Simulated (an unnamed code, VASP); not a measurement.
# One calculation of CsSnBr3, two programs

```
CELL_PARAMETERS angstrom
5.89529 0.00000 0.00000
0.00000 5.89529 0.00000
0.00000 0.00000 5.89529
ATOMIC_POSITIONS crystal
Cs 0.00000 0.00000 0.00000
Sn 0.50000 0.50000 0.50000
Br 0.50000 0.00000 0.50000
Br 0.50000 0.50000 0.00000
Br 0.00000 0.50000 0.50000
```

Alike in both runs: task single point; functional r2SCAN; k mesh 6 × 6 × 6; occupations gaussian, width 0.02 eV; no spin polarisation.

|  | VASP | unnamed code |
| --- | --- | --- |
| version | VASP 6.6.1 | unnamed code |
| potentials or method | VASP PAW PBE potentials, release 64 (Cs_sv, Sn_d, Br) | scalar-relativistic, plane waves, PAW |
| plane-wave cutoff (eV) | 550 | 500 |
| valence electrons in the cell | 44 | 44 |

|  | VASP | unnamed code | unnamed code less VASP |
| --- | --- | --- | --- |
| gap on the k mesh at the Fermi level (eV) | 0.84 | 0.83 | -0.007 |
| least direct gap on the mesh (eV) | 0.84 | 0.83 | -0.007 |
| pressure (GPa) | -0.7 | -0.7 | 0.00 |

VASP's potentials were made for PBE, not for r2SCAN. With one functional, cell and mesh, what is left measures potentials, basis and numerics.

Spin-orbit coupling is off throughout.

Time and hardware:

- unnamed code: 31 s of wall time on 1 thread of an AMD EPYC 9R45 (Zen 5), started by `dft run input.yaml --threads 1 --pin off --max-ram 2560MiB --backend cpu --events-out ev --progress --plain --runs-dir out`.

Each time is that of a single run on a shared host, so it is rough. A run may also have computed things that aren't shown. The unnamed code was a development build.
